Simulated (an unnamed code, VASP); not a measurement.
**One calculation of SiC16, two programs**

```
C Si
1.0
     4.92987    0.00000    0.00000
     0.00000    4.42243    0.00000
     0.00000    0.00000   22.69375
C Si
16 1
Cartesian
  1.2325 1.8376 4.0000
  3.6974 1.8376 4.0000
  0.0000 2.2977 4.5428
  2.4649 2.2977 4.5428
  0.0000 3.2161 5.6300
  2.4649 3.2161 5.6300
  1.2325 3.6762 6.1728
  3.6974 3.6762 6.1728
  1.2325 0.1955 7.2591
  3.6974 0.1955 7.2591
  0.0000 0.6637 7.7748
  2.4649 0.6637 7.7748
  0.0000 1.6716 8.8518
  2.4649 1.6716 8.8518
  1.2325 2.1069 9.2937
  3.6974 2.1069 9.2937
  1.6433 4.3181 12.6937
```

Alike in both runs: task single point; functional PBE; dispersion D3(BJ); k mesh 6 × 6 × 1; occupations gaussian, width 0.05 eV; collinear spin.

```csv
,VASP,unnamed code
version,VASP 6.6.1,unnamed code
potentials or method,"VASP PAW PBE potentials, release 64 (C, Si)","scalar-relativistic, plane waves, PAW"
plane-wave cutoff (eV),520,420
valence electrons in the cell,68,68
```

VASP gave:

| Property | Result |
| --- | --- |
| gap on the k mesh at the Fermi level (eV) | none |
| rms of the force components (eV/Å) | 0.761 |
| net moment per atom (μB) | 0.11 |
| size of the moment on the site where the two differ most (μB) | 0.52 |
| work function, face that differs most (eV) | 6.29 |

Estimate the unnamed code's values.

gap on the k mesh at the Fermi level (eV): none; rms of the force components (eV/Å): 0.889; net moment per atom (μB): 0.12; size of the moment on the site where the two differ most (μB): 1.43; work function, face that differs most (eV): 5.19.

Site moments also hang on the region over which each program counts them. Atom by atom the forces differ by 0.176 eV/Å (rms over components). A gap of «none» marks a metal or a gap that the smearing closes.

Run times:

- unnamed code: 42 s of wall time on 2 threads of an AMD EPYC 9R45 (Zen 5), started by `dft run input.yaml --threads 2 --pin off --max-ram 6144MiB --backend cpu --events-out ev --progress --plain --runs-dir out`.

Each time is that of a single run on a host shared with other jobs, which can slow it. A time includes anything else that the run computed. The unnamed code was a development build.
